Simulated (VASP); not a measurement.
# Fe2O (antifluorite type) (Fm-3m) in VASP: notebook, part 3 of 3

VASP 6.6.1.

### Step 4. Single point, PBE

This run uses another cell than the first one, of 10.39 Å³/atom.

File INCAR:

```
  PREC = Accurate
  ENCUT = 520
  EDIFF = 1E-6
  ISMEAR = -1
  SIGMA = 0.06122561905347299
  LREAL = False
  LASPH = True
  NELM = 80
  ALGO = Normal
  ISIF = 2
  LWAVE = False
  LCHARG = True
  GGA = PE
  LELF = True
  LVHAR = True
  NBANDS = 18
```

File KPOINTS:

```
Automatic mesh
0
Gamma
  19 19 19
```

File POSCAR:

```
Fe2O
1.0
    0.0000000000      2.4975324813      2.4975324813
    2.4975324813      0.0000000000      2.4975324813
    2.4975324813      2.4975324813      0.0000000000
Fe O
2 1
Direct
    0.2500000000      0.2500000000      0.2500000000
    0.7500000000      0.7500000000      0.7500000000
    0.0000000000      0.0000000000      0.0000000000
```

Potentials or basis: VASP PAW PBE potentials, release 64 (Fe, O).

Started as:

```console
$ cat potpaw_PBE.64/Fe/POTCAR potpaw_PBE.64/O/POTCAR > POTCAR
$ mpirun -np 1 vasp_std > vasp.out
```

OUTCAR:

```text
PREC = Accurate
   ENCUT = 520
   EDIFF = 1E-6
   ISMEAR = -1
   LREAL = False
   LASPH = True
   NELM = 80
   ISIF = 2
   GGA = PE

 ion  position               nearest neighbor table
   1  0.250  0.250  0.250-   3 2.16   3 2.16   3 2.16   3 2.16   2 2.50   2 2.50   2 2.50   2 2.50
                             2 2.50   2 2.50
   2  0.750  0.750  0.750-   3 2.16   3 2.16   3 2.16   3 2.16   1 2.50   1 2.50   1 2.50   1 2.50
                             1 2.50   1 2.50
   3  0.000  0.000  0.000-   2 2.16   2 2.16   2 2.16   1 2.16   1 2.16   1 2.16   2 2.16   1 2.16

  LATTYP: Found a face centered cubic cell.
 ALAT       =     4.9950649626

  Lattice vectors:

 A1 = (   0.0000000000,   2.4975324813,   2.4975324813)
 A2 = (   2.4975324813,   0.0000000000,   2.4975324813)
 A3 = (   2.4975324813,   2.4975324813,   0.0000000000)

Analysis of symmetry for initial positions (statically):
=====================================================================
 Subroutine PRICEL returns:
 Original cell was already a primitive cell.

 Routine SETGRP: Setting up the symmetry group for a
 face centered cubic supercell.

 Subroutine GETGRP returns: Found 48 space group operations
 (whereof 48 operations were pure point group operations)
 out of a pool of 48 trial point group operations.

The static configuration has the point symmetry O_h .

Analysis of symmetry for dynamics (positions and initial velocities):
=====================================================================
 Subroutine PRICEL returns:
 Original cell was already a primitive cell.

 Routine SETGRP: Setting up the symmetry group for a
 face centered cubic supercell.

 Subroutine GETGRP returns: Found 48 space group operations
 (whereof 48 operations were pure point group operations)
 out of a pool of 48 trial point group operations.

The dynamic configuration has the point symmetry O_h .

 Subroutine INISYM returns: Found 48 space group operations
 (whereof 48 operations are pure point group operations),
 and found     1 'primitive' translations

----------------------------------------------------------------------------------------

                                     Primitive cell

  volume of cell :      31.1576

  direct lattice vectors                    reciprocal lattice vectors
     0.000000000  2.497532481  2.497532481    -0.200197597  0.200197597  0.200197597
     2.497532481  0.000000000  2.497532481     0.200197597 -0.200197597  0.200197597
     2.497532481  2.497532481  0.000000000     0.200197597  0.200197597 -0.200197597

  length of vectors
     3.532044308  3.532044308  3.532044308     0.346752409  0.346752409  0.346752409

  position of ions in fractional coordinates (direct lattice)
     0.250000000  0.250000000  0.250000000
     0.750000000  0.750000000  0.750000000
     0.000000000  0.000000000  0.000000000

  ion indices of the primitive-cell ions
   primitive index   ion index
                 1           1
                 2           2
                 3           3

----------------------------------------------------------------------------------------

 KPOINTS: Automatic mesh

Automatic generation of k-mesh.
 Grid dimensions read from file:
 generate k-points for:   19   19   19

 Generating k-lattice:

  Cartesian coordinates                     Fractional coordinates (reciprocal lattice)
    -0.010536716  0.010536716  0.010536716     0.052631579  0.000000000  0.000000000
     0.010536716 -0.010536716  0.010536716     0.000000000  0.052631579  0.000000000
     0.010536716  0.010536716 -0.010536716     0.000000000  0.000000000  0.052631579

  Length of vectors
     0.018250127  0.018250127  0.018250127

  Shift w.r.t. Gamma in fractional coordinates (k-lattice)
     0.000000000  0.000000000  0.000000000

 Subroutine IBZKPT returns following result:
 ===========================================

 Found    220 irreducible k-points:

 Following reciprocal coordinates:
            Coordinates               Weight
  0.000000  0.000000  0.000000      1.000000
  0.052632  0.000000  0.000000      8.000000
  0.105263  0.000000  0.000000      8.000000
  0.157895  0.000000  0.000000      8.000000
  0.210526  0.000000  0.000000      8.000000
  0.263158  0.000000  0.000000      8.000000
[... 16 lines left out ...]
 -0.315789  0.052632  0.000000     24.000000
 -0.263158  0.052632  0.000000     24.000000
 [... further k-points ...]
   k-points           NKPTS =    220   k-points in BZ     NKDIM =    220   number of bands    NBANDS=     18
   number of dos      NEDOS =    301   number of ions     NIONS =      3
   total plane-waves  NPLWV =  21952
   dimension x,y,z NGX =    28 NGY =   28 NGZ =   28
   dimension x,y,z NGXF=    56 NGYF=   56 NGZF=   56
   ions per type =               2   1
   NGX,Y,Z   is equivalent  to a cutoff of  13.18, 13.18, 13.18 a.u.
   NGXF,Y,Z  is equivalent  to a cutoff of  26.36, 26.36, 26.36 a.u.
 SYSTEM =  unknown system
   PREC   = accura    normal or accurate (medium, high low for compatibility)
   ISTART =      0    job   : 0-new  1-cont  2-samecut
   ICHARG =      2    charge: 1-file 2-atom 10-const
   ISPIN  =      1    spin polarized calculation?
   LNONCOLLINEAR =      F non collinear calculations
   LSORBIT =      F    spin-orbit coupling
   LASPH  =      T    aspherical Exc in radial PAW
   ENCUT  =  520.0 eV  38.22 Ry    6.18 a.u.   6.57  6.57  6.57*2*pi/ulx,y,z
   NELM   =     80;   NELMIN=  2; NELMDL= -5     # of ELM steps
   EDIFF  = 0.1E-05   stopping-criterion for ELM
   LREAL  =      F    real-space projection
   EDIFFG = 0.1E-04   stopping-criterion for IOM
   NSW    =      0    number of steps for IOM
   IBRION =     -1    ionic relax: 0-MD 1-quasi-New 2-CG
   NFREE  =      0    steps in history (QN), initial steepest desc. (CG)
   ISIF   =      2    stress and relaxation
   ISYM   =      2    0-nonsym 1-usesym 2-fastsym
   POTIM  = 0.5000    time-step for ionic-motion
   TEBEG  =    0.0;   TEEND  =   0.0 temperature during run
   PSTRESS=    0.0 pullay stress
   NELECT =      22.0000    total number of electrons
   NUPDOWN=      -1.0000    fix difference up-down
   EMIN   =  10.00;   EMAX   =-10.00  energy-range for DOS
   EFERMI =   0.00;   METHOD = LEGACY
   ISMEAR =    -1;   SIGMA  =   0.06  broadening in eV -4-tet -1-fermi 0-gaus
   EFERMI_NEDOS =   21; number of points for ismear=-14 and -15
   IALGO  =     38    algorithm
   IMIX   =      4    mixing-type and parameters
     AMIX     =   0.40;   BMIX     =  1.00
     AMIX_MAG =   1.60;   BMIX_MAG =  1.00
  volume/ion in A,a.u.               =      10.39        70.09
  Fermi-wavevector in a.u.,A,eV,Ry     =   1.457789  2.754821 28.914393  2.125148
  Thomas-Fermi vector in A             =   2.574549
   LORBIT       =      0    0 simple, 1 ext, 2 COOP (PROOUT), +10 PAW based schemes
   GGA     = PE    functional components
   LHFCALC =     F    Hartree Fock is set to
   AEXX    =    0.0000 exact exchange contribution
   IVDW    =     0    specifies the selected vdW correction
   LEPSILON=     F    determine dielectric tensor
   LRPA    =     F    only Hartree local field effects (RPA)
 non-spin polarized calculation
  energy-cutoff  :      520.00
  volume of cell :       31.16
 maximum number of plane-waves:       871
   NGX = 13   NGY = 13   NGZ = 13

 number of electron      21.9999992 magnetization

 Free energy of the ion-electron system (eV)
  ---------------------------------------------------
  ext. energy  EPLUGINS =         0.00000000
  ---------------------------------------------------
  free energy    TOTEN  =       -19.75888758 eV

  energy without entropy =      -19.68137172  energy(sigma->0) =      -19.72012965

 E-fermi :   6.0476     XC(G=0): -12.6004

 val. band max:        6.0470877901   @ k =   0.4737   0.3158   0.0000
 cond. band min:       6.0484020853   @ k =  -0.3158   0.4211   0.2105
 fundamental gap:      0.0013142951
 Fermi energy:         6.0475545908

 k-point     1 :       0.0000    0.0000    0.0000
  band No.  band energies     occupation
      1     -14.9295      2.00000
      2      -1.0813      2.00000
      3      -1.0813      2.00000
      4      -1.0813      2.00000
      5       2.7708      2.00000
      6       3.0093      2.00000
[... 481 lines left out ...]
      5       3.4885      2.00000
      6       3.6165      2.00000
[... 10 lines left out ...]
     17      15.4053      0.00000
     18      16.5678      0.00000

 [... further k-points ...]

------------------------ aborting loop because EDIFF is reached ----------------------------------------

  FORCE on cell =-STRESS in cart. coord.  units (eV):
  Direction    XX          YY          ZZ          XY          YZ          ZX
  --------------------------------------------------------------------------------------
  -------------------------------------------------------------------------------------
  Total       -1.9677798     -1.9677798     -1.9677798      0.0000000      0.0000000     -0.0000000
  in kB     -101.1867491   -101.1867491   -101.1867491      0.0000000      0.0000000     -0.0000000
  external PRESSURE =    -101.1867491 kB  Pullay stress =       0.0000000 kB

 VOLUME and BASIS-vectors are now :
 -----------------------------------------------------------------------------
  energy-cutoff  :      520.00
  volume of cell :       31.16
      direct lattice vectors                 reciprocal lattice vectors
     0.000000000  2.497532481  2.497532481    -0.200197597  0.200197597  0.200197597
     2.497532481  0.000000000  2.497532481     0.200197597 -0.200197597  0.200197597
     2.497532481  2.497532481  0.000000000     0.200197597  0.200197597 -0.200197597

 POSITION                                       TOTAL-FORCE (eV/Angst)
 -----------------------------------------------------------------------------------
      1.24877      1.24877      1.24877         0.000000     -0.000000     -0.000000
      3.74630      3.74630      3.74630        -0.000000      0.000000      0.000000
      0.00000      0.00000      0.00000        -0.000000     -0.000000     -0.000000
 -----------------------------------------------------------------------------------
    total drift:                                0.000000      0.000000      0.000000

  FREE ENERGIE OF THE ION-ELECTRON SYSTEM (eV)
  ---------------------------------------------------
  free  energy   TOTEN  =       -19.7588875759 eV

  energy  without entropy=      -19.6813717234  energy(sigma->0) =      -19.72012965
```

Wall time 2.7 min (1 thread of Intel Xeon 8259CL, shared host); peak memory 0.25 GiB.

Results:

* Free energy: -19.7589 eV
* Pressure: -10.1 GPa
* Band gap on the k mesh: zero (bands 11 and 12 overlap by 0.97 eV)

Caveat: the cell stands under tension; the run has no spin polarisation.

### Step 5. Summary

| cell | k mesh | gap on the mesh (eV) | pressure (GPa) |
| --- | --- | --- | --- |
| a = 3.487 Å, angles 60.0°, 3 atoms | 38 × 38 × 38 | none | -3.5 |
| a = 3.510 Å, angles 60.0°, 3 atoms | 19 × 19 × 19 | none | -7.0 |
| a = 3.532 Å, angles 60.0°, 3 atoms | 19 × 19 × 19 | none | -10.1 |

Alike in all rows: task single point; level PBE; potentials or basis VASP PAW PBE potentials, release 64 (Fe, O); no spin polarisation; cutoff (eV) 520; smearing fermi-dirac 0.0612256 eV.

Caveats: the cell stands under tension; the run has no spin polarisation.

Absolute energies hang on the potentials; compare differences alone.
